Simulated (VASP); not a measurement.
Wanted: the native input for a VASP 6.6.1 run.

```yaml
Task: single point
Functional: PBE
Potentials_or_basis: VASP PAW PBE potentials, release 64 (Tc_pv)
Cutoff: 520 eV
k_mesh: 17 × 17 × 9
Occupations: fermi-dirac, width 0.08 eV
Spin: no spin polarisation
Dipole_correction: no
k_mesh_for_the_DOS: 26 × 26 × 14
Occupations_for_the_DOS: tetrahedron
Further_INCAR_settings: ALGO = Normal; EDIFF = 1e-06
```

Crystal: Tc.

```
Tc
1.0
     2.74000    0.00000    0.00000
    -1.37000    2.37291    0.00000
     0.00000    0.00000    4.39800
Tc
2
Direct
  0.33333 0.66667 0.25000
  0.66667 0.33333 0.75000
```

The input as run:

POSCAR

```
Tc
1.0
    2.7400001704      0.0000000000      0.0000000000
   -1.3700000852      2.3729097540      0.0000000000
    0.0000000000      0.0000000000      4.3980000000
Tc
2
Direct
    0.3333333333      0.6666666667      0.2500000000
    0.6666666667      0.3333333333      0.7500000000
```

INCAR.step1

```
PREC = Accurate
ENCUT = 520
EDIFF = 1E-6
ISMEAR = -1
SIGMA = 0.08
LREAL = F
LASPH = T
NELM = 60
ALGO = Normal
ISIF = 2
LWAVE = F
LCHARG = T
LMAXMIX = 4
GGA = PE
NBANDS = 20
```

KPOINTS.step1

```
regular mesh
0
Gamma
  17 17 9
```

INCAR.step2

```
PREC = Accurate
ENCUT = 520
EDIFF = 1E-6
ISMEAR = -5
SIGMA = 0.08
LREAL = F
LASPH = T
NELM = 60
ALGO = Normal
ISIF = 2
LWAVE = F
LCHARG = F
LMAXMIX = 4
GGA = PE
LORBIT = 10
NEDOS = 2001
ICHARG = 11
```

KPOINTS.step2

```
regular mesh
0
Gamma
  26 26 14
```

Potentials or basis: VASP PAW PBE potentials, release 64 (Tc_pv).

Launch:

```sh
$ cat potpaw_PBE.64/Tc_pv/POTCAR > POTCAR
$ cp INCAR.step1 INCAR
$ cp KPOINTS.step1 KPOINTS
$ mpirun -np 1 vasp_std > vasp.out
$ cp INCAR.step2 INCAR
$ cp KPOINTS.step2 KPOINTS
$ mpirun -np 1 vasp_std > vasp.out
```

Results of the run:

```yaml
Valence_electrons_inside_the_program's_atomic_spheres: Tc 12.10
```

Wall time 70 s on 1 thread of Intel(R) Xeon(R) 6975P-C (Granite Rapids), with other jobs on the host, peak memory 0.34 GiB.
